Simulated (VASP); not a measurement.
# Cu (Im-3m) in VASP: single point with LDA

Aim: the single point of Cu with LDA.

Program: VASP 6.6.1. These are calculated values, not measurements. Logs are shortened: lines on timing, memory, paths and dates and some standing lists are left out, and cuts for length are marked.

**1. The cell of the first run**

Symmetry: Im-3m, No. 229, cubic system. Conventional cell: a = 2.796 Å, b = 2.796 Å, c = 2.796 Å, α = 90.00°, β = 90.00°, γ = 90.00°. Within 3.2 Å of Cu (site symmetry m-3m) lie 14 Cu at 2.42 to 2.80 Å.

This isn't the form of Cu at room conditions, which is fcc.

**2. Single point, LDA**

File INCAR:

```
SYSTEM = Cu
ALGO = Normal
EDIFF = 1E-6
ENCUT = 820
GGA_COMPAT = .FALSE.
ISIF = 2
ISMEAR = 0
LASPH = .TRUE.
LCHARG = .FALSE.
LREAL = .FALSE.
LWAVE = .FALSE.
NBANDS = 16
NELM = 120
PREC = Accurate
SIGMA = 0.1
```

File KPOINTS:

```
k-points
0
G
  12 12 12
  0 0 0
```

File POSCAR:

```
Cu
1.0
   -1.3978572492      1.3978572492      1.3978572492
    1.3978572492     -1.3978572492      1.3978572492
    1.3978572492      1.3978572492     -1.3978572492
Cu
1
Direct
    0.0000000000      0.0000000000      0.0000000000
```

Potentials or basis: VASP PAW LDA potentials, release 64 (Cu_sv_GW).

The run is started by

```bash
> cat potpaw_LDA.64/Cu_sv_GW/POTCAR > POTCAR
> mpirun -np 1 vasp_std > vasp.out
```

OUTCAR:

```text
SYSTEM = Cu
   EDIFF = 1E-6
   ENCUT = 820
   ISIF = 2
   ISMEAR = 0
   LASPH = .TRUE.
   LREAL = .FALSE.
   NELM = 120
   PREC = Accurate

 ion  position               nearest neighbor table
   1  0.000  0.000  0.000-

  LATTYP: Found a body centered cubic cell.
 ALAT       =     2.7957144984

  Lattice vectors:

 A1 = (  -1.3978572492,   1.3978572492,   1.3978572492)
 A2 = (   1.3978572492,  -1.3978572492,   1.3978572492)
 A3 = (   1.3978572492,   1.3978572492,  -1.3978572492)

Analysis of symmetry for initial positions (statically):
=====================================================================
 Subroutine PRICEL returns:
 Original cell was already a primitive cell.

 Routine SETGRP: Setting up the symmetry group for a
 body centered cubic supercell.

 Subroutine GETGRP returns: Found 48 space group operations
 (whereof 48 operations were pure point group operations)
 out of a pool of 48 trial point group operations.

The static configuration has the point symmetry O_h .

Analysis of symmetry for dynamics (positions and initial velocities):
=====================================================================
 Subroutine PRICEL returns:
 Original cell was already a primitive cell.

 Routine SETGRP: Setting up the symmetry group for a
 body centered cubic supercell.

 Subroutine GETGRP returns: Found 48 space group operations
 (whereof 48 operations were pure point group operations)
 out of a pool of 48 trial point group operations.

The dynamic configuration has the point symmetry O_h .

 Subroutine INISYM returns: Found 48 space group operations
 (whereof 48 operations are pure point group operations),
 and found     1 'primitive' translations

----------------------------------------------------------------------------------------

                                     Primitive cell

  volume of cell :      10.9257

  direct lattice vectors                    reciprocal lattice vectors
    -1.397857249  1.397857249  1.397857249     0.000000000  0.357690315  0.357690315
     1.397857249 -1.397857249  1.397857249     0.357690315  0.000000000  0.357690315
     1.397857249  1.397857249 -1.397857249     0.357690315  0.357690315  0.000000000

  length of vectors
     2.421159777  2.421159777  2.421159777     0.505850495  0.505850495  0.505850495

  position of ions in fractional coordinates (direct lattice)
     0.000000000  0.000000000  0.000000000

  ion indices of the primitive-cell ions
   primitive index   ion index
                 1           1

----------------------------------------------------------------------------------------

 KPOINTS: k-points

Automatic generation of k-mesh.
 Grid dimensions read from file:
 generate k-points for:   12   12   12

 Generating k-lattice:

  Cartesian coordinates                     Fractional coordinates (reciprocal lattice)
     0.000000000  0.029807526  0.029807526     0.083333333  0.000000000  0.000000000
     0.029807526  0.000000000  0.029807526     0.000000000  0.083333333  0.000000000
     0.029807526  0.029807526  0.000000000     0.000000000  0.000000000  0.083333333

  Length of vectors
     0.042154208  0.042154208  0.042154208

  Shift w.r.t. Gamma in fractional coordinates (k-lattice)
     0.000000000  0.000000000  0.000000000

 Subroutine IBZKPT returns following result:
 ===========================================

 Found     72 irreducible k-points:

 Following reciprocal coordinates:
            Coordinates               Weight
  0.000000  0.000000  0.000000      1.000000
  0.083333  0.000000  0.000000     12.000000
  0.166667  0.000000  0.000000     12.000000
  0.250000  0.000000  0.000000     12.000000
  0.333333  0.000000  0.000000     12.000000
  0.416667  0.000000  0.000000     12.000000
[... 16 lines left out ...]
  0.333333  0.083333  0.083333     24.000000
  0.416667  0.083333  0.083333     12.000000
 [... further k-points ...]
   k-points           NKPTS =     72   k-points in BZ     NKDIM =     72   number of bands    NBANDS=     16
   number of dos      NEDOS =    301   number of ions     NIONS =      1
   total plane-waves  NPLWV =  13824
   dimension x,y,z NGX =    24 NGY =   24 NGZ =   24
   dimension x,y,z NGXF=    48 NGYF=   48 NGZF=   48
   ions per type =               1
   NGX,Y,Z   is equivalent  to a cutoff of  16.48, 16.48, 16.48 a.u.
   NGXF,Y,Z  is equivalent  to a cutoff of  32.96, 32.96, 32.96 a.u.
 SYSTEM =  Cu
   PREC   = accura    normal or accurate (medium, high low for compatibility)
   ISTART =      0    job   : 0-new  1-cont  2-samecut
   ICHARG =      2    charge: 1-file 2-atom 10-const
   ISPIN  =      1    spin polarized calculation?
   LNONCOLLINEAR =      F non collinear calculations
   LSORBIT =      F    spin-orbit coupling
   LASPH  =      T    aspherical Exc in radial PAW
   ENCUT  =  820.0 eV  60.27 Ry    7.76 a.u.   5.65  5.65  5.65*2*pi/ulx,y,z
   NELM   =    120;   NELMIN=  2; NELMDL= -5     # of ELM steps
   EDIFF  = 0.1E-05   stopping-criterion for ELM
   LREAL  =      F    real-space projection
   EDIFFG = 0.1E-04   stopping-criterion for IOM
   NSW    =      0    number of steps for IOM
   IBRION =     -1    ionic relax: 0-MD 1-quasi-New 2-CG
   NFREE  =      0    steps in history (QN), initial steepest desc. (CG)
   ISIF   =      2    stress and relaxation
   ISYM   =      2    0-nonsym 1-usesym 2-fastsym
   POTIM  = 0.5000    time-step for ionic-motion
   TEBEG  =    0.0;   TEEND  =   0.0 temperature during run
   PSTRESS=    0.0 pullay stress
   NELECT =      19.0000    total number of electrons
   NUPDOWN=      -1.0000    fix difference up-down
   EMIN   =  10.00;   EMAX   =-10.00  energy-range for DOS
   EFERMI =   0.00;   METHOD = LEGACY
   ISMEAR =     0;   SIGMA  =   0.10  broadening in eV -4-tet -1-fermi 0-gaus
   EFERMI_NEDOS =   21; number of points for ismear=-14 and -15
   IALGO  =     38    algorithm
   IMIX   =      4    mixing-type and parameters
     AMIX     =   0.40;   BMIX     =  1.00
     AMIX_MAG =   1.60;   BMIX_MAG =  1.00
  volume/ion in A,a.u.               =      10.93        73.73
  Fermi-wavevector in a.u.,A,eV,Ry     =   1.968686  3.720278 52.732456  3.875726
  Thomas-Fermi vector in A             =   2.991866
   LORBIT       =      0    0 simple, 1 ext, 2 COOP (PROOUT), +10 PAW based schemes
   GGA     = CA    functional components
   LHFCALC =     F    Hartree Fock is set to
   AEXX    =    0.0000 exact exchange contribution
   IVDW    =     0    specifies the selected vdW correction
   LEPSILON=     F    determine dielectric tensor
   LRPA    =     F    only Hartree local field effects (RPA)
 non-spin polarized calculation
 Gauss-broadening in eV      SIGMA  =   0.10
  energy-cutoff  :      820.00
  volume of cell :       10.93
 maximum number of plane-waves:       603
   NGX = 11   NGY = 11   NGZ = 11

 number of electron      19.0000003 magnetization

 Free energy of the ion-electron system (eV)
  ---------------------------------------------------
  ext. energy  EPLUGINS =         0.00000000
  ---------------------------------------------------
  free energy    TOTEN  =        -4.80728075 eV

  energy without entropy =       -4.80322996  energy(sigma->0) =       -4.80525536

 E-fermi :   8.2490     XC(G=0): -14.3388

 val. band max:        8.2461638336   @ k =  -0.3333   0.4167   0.1667
 cond. band min:       8.2696597653   @ k =   0.2500   0.1667   0.0833
 fundamental gap:      0.0234959317
 Fermi energy:         8.2490221142

 k-point     1 :       0.0000    0.0000    0.0000
  band No.  band energies     occupation
      1    -103.5240      2.00000
      2     -61.3972      2.00000
      3     -61.3972      2.00000
      4     -61.3972      2.00000
      5      -1.8192      2.00000
      6       4.7905      2.00000
[... 8 lines left out ...]
     15      38.3398      0.00000
     16      38.3602      0.00000

 k-point     2 :       0.0833    0.0000    0.0000
  band No.  band energies     occupation
      1    -103.5221      2.00000
      2     -61.4072      2.00000
      3     -61.4006      2.00000
      4     -61.3969      2.00000
      5      -1.5365      2.00000
      6       4.7337      2.00000
[... 8 lines left out ...]
     15      36.1441      0.00000
     16      36.6331      0.00000

 k-point     3 :       0.1667    0.0000    0.0000
  band No.  band energies     occupation
      1    -103.5177      2.00000
      2     -61.4358      2.00000
      3     -61.4106      2.00000
      4     -61.3966      2.00000
      5      -0.7149      2.00000
      6       4.5801      2.00000
[... 8 lines left out ...]
     15      34.9492      0.00000
     16      37.1704      0.00000

 k-point     4 :       0.2500    0.0000    0.0000
  band No.  band energies     occupation
      1    -103.5118      2.00000
      2     -61.4747      2.00000
      3     -61.4246      2.00000
      4     -61.3961      2.00000
      5       0.5340      2.00000
      6       4.3747      2.00000
[... 8 lines left out ...]
     15      34.2539      0.00000
     16      38.7823      0.00000
[... 324 lines left out ...]
 k-point    22 :       0.2500    0.0833    0.0833
  band No.  band energies     occupation
      1    -103.5048      2.00000
      2     -61.5149      2.00000
      3     -61.4372      2.00000
      4     -61.4054      2.00000
      5       2.2811      2.00000
      6       4.1116      2.00000
[... 8 lines left out ...]
     15      38.1527      0.00000
     16      41.7399      0.00000

 k-point    23 :       0.3333    0.0833    0.0833
  band No.  band energies     occupation
      1    -103.5009      2.00000
      2     -61.5339      2.00000
      3     -61.4516      2.00000
      4     -61.4054      2.00000
      5       2.8716      2.00000
      6       3.9815      2.00000
[... 8 lines left out ...]
     15      37.8559      0.00000
     16      43.7374      0.00000

 k-point    24 :       0.4167    0.0833    0.0833
  band No.  band energies     occupation
      1    -103.4996      2.00000
      2     -61.5409      2.00000
      3     -61.4575      2.00000
      4     -61.4056      2.00000
      5       2.9545      2.00000
      6       3.9357      2.00000
[... 8 lines left out ...]
     15      37.7701      0.00000
     16      43.9000      0.00000

 [... further k-points ...]

------------------------ aborting loop because EDIFF is reached ----------------------------------------

  FORCE on cell =-STRESS in cart. coord.  units (eV):
  Direction    XX          YY          ZZ          XY          YZ          ZX
  --------------------------------------------------------------------------------------
  -------------------------------------------------------------------------------------
  Total       -0.0290395     -0.0290395     -0.0290395     -0.0000000     -0.0000000      0.0000000
  in kB       -4.2584487     -4.2584487     -4.2584487     -0.0000000     -0.0000000      0.0000000
  external PRESSURE =      -4.2584487 kB  Pullay stress =       0.0000000 kB

 VOLUME and BASIS-vectors are now :
 -----------------------------------------------------------------------------
  energy-cutoff  :      820.00
  volume of cell :       10.93
      direct lattice vectors                 reciprocal lattice vectors
    -1.397857249  1.397857249  1.397857249     0.000000000  0.357690315  0.357690315
     1.397857249 -1.397857249  1.397857249     0.357690315  0.000000000  0.357690315
     1.397857249  1.397857249 -1.397857249     0.357690315  0.357690315  0.000000000

 POSITION                                       TOTAL-FORCE (eV/Angst)
 -----------------------------------------------------------------------------------
      0.00000      0.00000      0.00000         0.000000      0.000000     -0.000000
 -----------------------------------------------------------------------------------
    total drift:                                0.000000      0.000000      0.000000

  FREE ENERGIE OF THE ION-ELECTRON SYSTEM (eV)
  ---------------------------------------------------
  free  energy   TOTEN  =        -4.8072807478 eV

  energy  without entropy=       -4.8032299648  energy(sigma->0) =       -4.80525536
```

Run time: 20 s. Hardware: 1 thread of AMD EPYC 7R13 (Zen 3), shared host; peak memory 0.13 GiB.

What came out:

```
Free energy            : -4.8073 eV
Pressure               : -0.4 GPa
Band gap on the k mesh : zero (an odd number of electrons rules out a gap without spin polarisation)
```

Levels at points of the mesh, in eV from the Fermi level:
| k point | band 5 | band 6 | band 7 | band 8 | band 9 | band 10 | band 11 | band 12 | band 13 | band 14 |
| --- | --- | --- | --- | --- | --- | --- | --- | --- | --- | --- |
| (0.00, 0.00, 0.00) | -10.07 | -3.46 | -3.46 | -3.46 | -2.29 | -2.29 | 25.86 | 25.86 | 25.86 | 30.01 |
| (0.50, 0.00, 0.00) | -5.61 | -4.27 | -2.34 | -2.16 | -1.46 | -0.88 | 4.69 | 18.08 | 18.30 | 22.27 |
| (0.50, 0.50, 0.50) | -5.19 | -5.19 | -1.65 | -1.65 | -1.65 | 8.39 | 8.39 | 8.39 | 14.26 | 14.26 |

The gap in the log of VASP goes by the Fermi energy; the results here count the filled bands.